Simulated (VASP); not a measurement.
# Al3Pd (Pm-3m) in VASP: further runs

The runs below take Al3Pd through single point, with PBEsol, r2SCAN.

Program: VASP 6.6.1. These are calculated values, not measurements. Logs are shortened: lines on timing, memory, paths and dates and some standing lists are left out, and cuts for length are marked.

## 1. The cell of the first run

It takes space group Pm-3m (No. 221, cubic). The conventional cell has a = 3.703 Å, b = 3.703 Å, c = 3.703 Å, α = 90.00°, β = 90.00°, γ = 90.00°. Pd (site symmetry m-3m) has 12 Al at 2.62 Å within 3.5 Å. Within 3.5 Å of Al (site symmetry 4/mmm) lie 4 Pd at 2.62 Å and 8 Al at 2.62 Å.

## 2. Single point, PBEsol

The input, INCAR:

```
ALGO = Normal
EDIFF = 1E-6
ENCUT = 500
GGA = PS
GGA_COMPAT = F
ISIF = 2
ISMEAR = -1
LASPH = T
LCHARG = F
LREAL = F
LWAVE = F
NBANDS = 18
NELM = 120
PREC = Accurate
SIGMA = 0.05
```

The input, KPOINTS:

```
k-points
0
Gamma
  7 7 7
```

The input, POSCAR:

```
Al3Pd
1.0
    3.7027614924      0.0000000000      0.0000000000
    0.0000000000      3.7027614924      0.0000000000
    0.0000000000      0.0000000000      3.7027614924
Pd Al
1 3
Direct
    0.0000000000      0.0000000000      0.0000000000
    0.5000000000      0.5000000000      0.0000000000
    0.5000000000      0.0000000000      0.5000000000
    0.0000000000      0.5000000000      0.5000000000
```

Potentials or basis: VASP PAW PBE potentials, release 64 (Pd, Al).

On the command line:

```bash
> cat potpaw_PBE.64/Pd/POTCAR potpaw_PBE.64/Al/POTCAR > POTCAR
> mpirun -np 1 vasp_std > vasp.out
```

OUTCAR:

```text
EDIFF = 1E-6
   ENCUT = 500
   GGA = PS
   ISIF = 2
   ISMEAR = -1
   LASPH = T
   LREAL = F
   NELM = 120
   PREC = Accurate

 ion  position               nearest neighbor table
   1  0.000  0.000  0.000-   2 2.62   3 2.62   4 2.62   3 2.62   4 2.62   2 2.62   4 2.62   4 2.62
                             2 2.62   3 2.62   3 2.62   2 2.62
   2  0.500  0.500  0.000-   1 2.62   3 2.62   4 2.62   3 2.62   4 2.62   1 2.62   3 2.62   3 2.62
                             1 2.62   4 2.62   4 2.62   1 2.62
   3  0.500  0.000  0.500-   1 2.62   2 2.62   4 2.62   1 2.62   2 2.62   2 2.62   4 2.62   2 2.62
                             1 2.62   4 2.62   1 2.62   4 2.62
   4  0.000  0.500  0.500-   1 2.62   2 2.62   3 2.62   1 2.62   2 2.62   1 2.62   3 2.62   1 2.62
                             2 2.62   3 2.62   2 2.62   3 2.62

  LATTYP: Found a simple cubic cell.
 ALAT       =     3.7027614924

  Lattice vectors:

 A1 = (   3.7027614924,   0.0000000000,   0.0000000000)
 A2 = (   0.0000000000,   3.7027614924,   0.0000000000)
 A3 = (   0.0000000000,   0.0000000000,   3.7027614924)

Analysis of symmetry for initial positions (statically):
=====================================================================
 Subroutine PRICEL returns:
 Original cell was already a primitive cell.

 Routine SETGRP: Setting up the symmetry group for a
 simple cubic supercell.

 Subroutine GETGRP returns: Found 48 space group operations
 (whereof 48 operations were pure point group operations)
 out of a pool of 48 trial point group operations.

The static configuration has the point symmetry O_h .

Analysis of symmetry for dynamics (positions and initial velocities):
=====================================================================
 Subroutine PRICEL returns:
 Original cell was already a primitive cell.

 Routine SETGRP: Setting up the symmetry group for a
 simple cubic supercell.

 Subroutine GETGRP returns: Found 48 space group operations
 (whereof 48 operations were pure point group operations)
 out of a pool of 48 trial point group operations.

The dynamic configuration has the point symmetry O_h .

 Subroutine INISYM returns: Found 48 space group operations
 (whereof 48 operations are pure point group operations),
 and found     1 'primitive' translations

----------------------------------------------------------------------------------------

                                     Primitive cell

  volume of cell :      50.7665

  direct lattice vectors                    reciprocal lattice vectors
     3.702761492  0.000000000  0.000000000     0.270068705  0.000000000  0.000000000
     0.000000000  3.702761492  0.000000000     0.000000000  0.270068705  0.000000000
     0.000000000  0.000000000  3.702761492     0.000000000  0.000000000  0.270068705

  length of vectors
     3.702761492  3.702761492  3.702761492     0.270068705  0.270068705  0.270068705

  position of ions in fractional coordinates (direct lattice)
     0.000000000  0.000000000  0.000000000
     0.500000000  0.500000000  0.000000000
     0.500000000  0.000000000  0.500000000
     0.000000000  0.500000000  0.500000000

  ion indices of the primitive-cell ions
   primitive index   ion index
                 1           1
                 2           2
                 3           3
                 4           4

----------------------------------------------------------------------------------------

 KPOINTS: k-points

Automatic generation of k-mesh.
 Grid dimensions read from file:
 generate k-points for:    7    7    7

 Generating k-lattice:

  Cartesian coordinates                     Fractional coordinates (reciprocal lattice)
     0.038581244  0.000000000  0.000000000     0.142857143  0.000000000  0.000000000
     0.000000000  0.038581244  0.000000000     0.000000000  0.142857143  0.000000000
     0.000000000  0.000000000  0.038581244     0.000000000  0.000000000  0.142857143

  Length of vectors
     0.038581244  0.038581244  0.038581244

  Shift w.r.t. Gamma in fractional coordinates (k-lattice)
     0.000000000  0.000000000  0.000000000

 Subroutine IBZKPT returns following result:
 ===========================================

 Found     20 irreducible k-points:

 Following reciprocal coordinates:
            Coordinates               Weight
  0.000000  0.000000  0.000000      1.000000
  0.142857  0.000000  0.000000      6.000000
  0.285714  0.000000  0.000000      6.000000
  0.428571  0.000000  0.000000      6.000000
  0.142857  0.142857  0.000000     12.000000
  0.285714  0.142857  0.000000     24.000000
[... 12 lines left out ...]
  0.428571  0.428571  0.285714     24.000000
  0.428571  0.428571  0.428571      8.000000
   k-points           NKPTS =     20   k-points in BZ     NKDIM =     20   number of bands    NBANDS=     18
   number of dos      NEDOS =    301   number of ions     NIONS =      4
   total plane-waves  NPLWV =  21952
   dimension x,y,z NGX =    28 NGY =   28 NGZ =   28
   dimension x,y,z NGXF=    56 NGYF=   56 NGZF=   56
   ions per type =               1   3
   NGX,Y,Z   is equivalent  to a cutoff of  12.57, 12.57, 12.57 a.u.
   NGXF,Y,Z  is equivalent  to a cutoff of  25.14, 25.14, 25.14 a.u.
 SYSTEM =  unknown system
   PREC   = accura    normal or accurate (medium, high low for compatibility)
   ISTART =      0    job   : 0-new  1-cont  2-samecut
   ICHARG =      2    charge: 1-file 2-atom 10-const
   ISPIN  =      1    spin polarized calculation?
   LNONCOLLINEAR =      F non collinear calculations
   LSORBIT =      F    spin-orbit coupling
   LASPH  =      T    aspherical Exc in radial PAW
   ENCUT  =  500.0 eV  36.75 Ry    6.06 a.u.   6.75  6.75  6.75*2*pi/ulx,y,z
   NELM   =    120;   NELMIN=  2; NELMDL= -5     # of ELM steps
   EDIFF  = 0.1E-05   stopping-criterion for ELM
   LREAL  =      F    real-space projection
   EDIFFG = 0.1E-04   stopping-criterion for IOM
   NSW    =      0    number of steps for IOM
   IBRION =     -1    ionic relax: 0-MD 1-quasi-New 2-CG
   NFREE  =      0    steps in history (QN), initial steepest desc. (CG)
   ISIF   =      2    stress and relaxation
   ISYM   =      2    0-nonsym 1-usesym 2-fastsym
   POTIM  = 0.5000    time-step for ionic-motion
   TEBEG  =    0.0;   TEEND  =   0.0 temperature during run
   PSTRESS=    0.0 pullay stress
   NELECT =      19.0000    total number of electrons
   NUPDOWN=      -1.0000    fix difference up-down
   EMIN   =  10.00;   EMAX   =-10.00  energy-range for DOS
   EFERMI =   0.00;   METHOD = LEGACY
   ISMEAR =    -1;   SIGMA  =   0.05  broadening in eV -4-tet -1-fermi 0-gaus
   EFERMI_NEDOS =   21; number of points for ismear=-14 and -15
   IALGO  =     38    algorithm
   IMIX   =      4    mixing-type and parameters
     AMIX     =   0.40;   BMIX     =  1.00
     AMIX_MAG =   1.60;   BMIX_MAG =  1.00
  volume/ion in A,a.u.               =      12.69        85.65
  Fermi-wavevector in a.u.,A,eV,Ry     =   1.179778  2.229457 18.937624  1.391876
  Thomas-Fermi vector in A             =   2.316083
   LORBIT       =      0    0 simple, 1 ext, 2 COOP (PROOUT), +10 PAW based schemes
   GGA     = PS    functional components
   LHFCALC =     F    Hartree Fock is set to
   AEXX    =    0.0000 exact exchange contribution
   IVDW    =     0    specifies the selected vdW correction
   LEPSILON=     F    determine dielectric tensor
   LRPA    =     F    only Hartree local field effects (RPA)
 non-spin polarized calculation
  energy-cutoff  :      500.00
  volume of cell :       50.77
 maximum number of plane-waves:      1309
 NGX is ok and might be reduce to    28

 number of electron      18.9999997 magnetization

 Free energy of the ion-electron system (eV)
  ---------------------------------------------------
  ext. energy  EPLUGINS =         0.00000000
  ---------------------------------------------------
  free energy    TOTEN  =       -18.82106909 eV

  energy without entropy =      -18.79609652  energy(sigma->0) =      -18.80858281

 E-fermi :  11.8973     XC(G=0): -12.0230

 val. band max:       11.8847999696   @ k =   0.4286   0.2857   0.2857
 cond. band min:      11.9252345798   @ k =   0.4286   0.4286   0.2857
 fundamental gap:      0.0404346101
 Fermi energy:        11.8972576263

 k-point     1 :       0.0000    0.0000    0.0000
  band No.  band energies     occupation
      1      -0.7467      2.00000
      2       5.5298      2.00000
      3       5.5298      2.00000
      4       7.1606      2.00000
      5       7.1606      2.00000
      6       7.1606      2.00000
[... 10 lines left out ...]
     17      19.9116      0.00000
     18      19.9116      0.00000

 k-point     2 :       0.1429    0.0000    0.0000
  band No.  band energies     occupation
      1      -0.5168      2.00000
      2       5.3256      2.00000
      3       5.5913      2.00000
      4       6.8987      2.00000
      5       6.8987      2.00000
      6       7.1814      2.00000
[... 10 lines left out ...]
     17      19.7165      0.00000
     18      19.8274      0.00000

 k-point     3 :       0.2857    0.0000    0.0000
  band No.  band energies     occupation
      1       0.1609      2.00000
      2       4.2724      2.00000
      3       5.7359      2.00000
      4       6.4945      2.00000
      5       6.4945      2.00000
      6       7.2288      2.00000
[... 10 lines left out ...]
     17      19.6324      0.00000
     18      20.4964      0.00000

 k-point     4 :       0.4286    0.0000    0.0000
  band No.  band energies     occupation
      1       1.2388      2.00000
      2       2.7233      2.00000
      3       5.8593      2.00000
      4       6.2526      2.00000
      5       6.2526      2.00000
      6       7.2675      2.00000
[... 291 lines left out ...]
      4       6.0589      2.00000
      5       6.3393      2.00000
      6       6.6749      2.00000
[... 10 lines left out ...]
     17      22.0898      0.00000
     18      23.1189      0.00000

 k-point    19 :       0.4286    0.4286    0.2857
  band No.  band energies     occupation
      1       3.3418      2.00000
      2       4.6416      2.00000
      3       4.7146      2.00000
      4       5.8553      2.00000
      5       6.7422      2.00000
      6       6.8468      2.00000
[... 10 lines left out ...]
     17      22.2504      0.00000
     18      23.7939      0.00000

 k-point    20 :       0.4286    0.4286    0.4286
  band No.  band energies     occupation
      1       4.0097      2.00000
      2       4.6669      2.00000
      3       4.6669      2.00000
      4       6.4910      2.00000
      5       6.7386      2.00000
      6       7.0137      2.00000
[... 10 lines left out ...]
     17      24.6665      0.00000
     18      24.9040      0.00000

------------------------ aborting loop because EDIFF is reached ----------------------------------------

  FORCE on cell =-STRESS in cart. coord.  units (eV):
  Direction    XX          YY          ZZ          XY          YZ          ZX
  --------------------------------------------------------------------------------------
  -------------------------------------------------------------------------------------
  Total        9.5644108      9.5644108      9.5644108      0.0000000     -0.0000000      0.0000000
  in kB      301.8502837    301.8502837    301.8502837      0.0000000     -0.0000000      0.0000000
  external PRESSURE =     301.8502837 kB  Pullay stress =       0.0000000 kB

 VOLUME and BASIS-vectors are now :
 -----------------------------------------------------------------------------
  energy-cutoff  :      500.00
  volume of cell :       50.77
      direct lattice vectors                 reciprocal lattice vectors
     3.702761492  0.000000000  0.000000000     0.270068705  0.000000000  0.000000000
     0.000000000  3.702761492  0.000000000     0.000000000  0.270068705  0.000000000
     0.000000000  0.000000000  3.702761492     0.000000000  0.000000000  0.270068705

 POSITION                                       TOTAL-FORCE (eV/Angst)
 -----------------------------------------------------------------------------------
      0.00000      0.00000      0.00000         0.000000      0.000000      0.000000
      1.85138      1.85138      0.00000         0.000000      0.000000      0.000000
      1.85138      0.00000      1.85138         0.000000      0.000000      0.000000
      0.00000      1.85138      1.85138         0.000000      0.000000      0.000000
 -----------------------------------------------------------------------------------
    total drift:                               -0.000000     -0.000000     -0.000000

  FREE ENERGIE OF THE ION-ELECTRON SYSTEM (eV)
  ---------------------------------------------------
  free  energy   TOTEN  =       -18.8210690922 eV

  energy  without entropy=      -18.7960965212  energy(sigma->0) =      -18.80858281
```

It took 21 s on 1 thread of Intel Xeon (Emerald Rapids), shared host; peak memory 0.16 GiB.

What came out:

```
Free energy            : -18.8211 eV
Pressure               : 30.2 GPa
Band gap on the k mesh : zero (an odd number of electrons rules out a gap without spin polarisation)
```

Caveat: the cell stands under pressure; the PAW data sets were made with another functional, which shifts forces and pressure a little.

## 3. Single point, r2SCAN

This run uses another cell than the first one, of 15.68 Å³/atom.

The input, POSCAR:

```
Al3Pd
1.0
    3.9730492386      0.0000000000      0.0000000000
    0.0000000000      3.9730492386      0.0000000000
    0.0000000000      0.0000000000      3.9730492386
Pd Al
1 3
Direct
    0.0000000000      0.0000000000      0.0000000000
    0.5000000000      0.5000000000      0.0000000000
    0.5000000000      0.0000000000      0.5000000000
    0.0000000000      0.5000000000      0.5000000000
```

The input, INCAR.step1:

```
PREC     = Accurate       # precision mode
ENCUT    = 550            # plane-wave cutoff, eV
ISMEAR   = -1             # smearing method
SIGMA    = 0.05           # smearing width, eV
LREAL    = False          # projectors in reciprocal space
LASPH    = True           # aspherical terms in the spheres
NELM     = 120            # most SCF steps
NBANDS   = 18             # bands
GGA      = PE             # functional
ALGO     = Normal         # electronic algorithm
EDIFF    = 1E-5           # SCF threshold, eV
LWAVE    = True           # write WAVECAR
LCHARG   = False          # write CHGCAR
GGA_COMPAT= False
```

The input, INCAR.step2:

```
PREC     = Accurate       # precision mode
ENCUT    = 550            # plane-wave cutoff, eV
EDIFF    = 1E-6           # SCF threshold, eV
ISMEAR   = -1             # smearing method
SIGMA    = 0.05           # smearing width, eV
LREAL    = False          # projectors in reciprocal space
LASPH    = True           # aspherical terms in the spheres
NELM     = 120            # most SCF steps
ALGO     = Normal         # electronic algorithm
ISIF     = 2              # what is computed and relaxed
LWAVE    = False          # write WAVECAR
LCHARG   = False          # write CHGCAR
METAGGA  = R2SCAN         # meta-GGA
LMIXTAU  = True         
NBANDS   = 18             # bands
ISTART   = 1            
GGA_COMPAT= False
```

The input, KPOINTS:

```
regular mesh
0
Gamma
  7 7 7
```

Potentials or basis: VASP PAW PBE potentials, release 64 (Pd, Al).

On the command line:

```bash
> cat potpaw_PBE.64/Pd/POTCAR potpaw_PBE.64/Al/POTCAR > POTCAR
> cp INCAR.step1 INCAR
> mpirun -np 1 vasp_std > vasp.out
> cp INCAR.step2 INCAR
> mpirun -np 1 vasp_std > vasp.out
```

It took 67 s on 1 thread of Intel Xeon (Emerald Rapids), shared host; peak memory 0.18 GiB.

The run converged. Its results:

```
Free energy            : -44.4999 eV
Pressure               : -4.2 GPa
Band gap on the k mesh : zero (an odd number of electrons rules out a gap without spin polarisation)
```

Levels at points of the mesh, in eV from the Fermi level:
| k point | band 7 | band 8 | band 9 | band 10 | band 11 | band 12 |
| --- | --- | --- | --- | --- | --- | --- |
| (0.00, 0.00, 0.00) | -2.50 | -2.50 | -2.50 | 0.00 | 1.90 | 1.90 |

Caveat: the cell stands under tension; the PAW data sets were made with another functional, which shifts forces and pressure a little.

The gap in the log of VASP goes by the Fermi energy; the results here count the filled bands.